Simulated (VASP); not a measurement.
A run of VASP 6.6.1:

Contents of INCAR:

```
SYSTEM = GaH
PREC = Accurate
ENCUT = 500
EDIFF = 1E-7
ISMEAR = 0
SIGMA = 0.15
LREAL = .False.
LASPH = .True.
NELM = 120
ALGO = Normal
ISIF = 3
LWAVE = .False.
LCHARG = .False.
GGA = PE
IBRION = 2
NSW = 36
EDIFFG = -0.08
GGA_COMPAT = .False.
NELMIN = 4
```

Contents of KPOINTS:

```
Automatic mesh
0
Gamma
  5 5 5
  0 0 0
```

File POSCAR:

```
GaH
1.0
    2.9243855100      0.0000000000      0.0000000000
   -1.4621927500      2.5325921400      0.0000000000
    0.0000000000      0.0000000000      2.8748818100
Ga H
1 1
Direct
    0.0000000000      0.0000000000      0.5000000000
    0.6666666700      0.3333333300      0.0000000000
```

Potentials or basis: VASP PAW PBE potentials, release 64 (Ga_d, H).

Launch:

```console
$ cat potpaw_PBE.64/Ga_d/POTCAR potpaw_PBE.64/H/POTCAR > POTCAR
$ mpirun -np 1 vasp_std > vasp.out
```

Hardware: 1 thread of Intel Xeon 8259CL, with other jobs on the host.

Estimate the wall time of this run.

It took 46 s on 1 thread of Intel Xeon 8259CL, with other jobs on the host, peak memory 0.14 GiB. Counts: scf iterations 64, k points 15, ion steps 8.
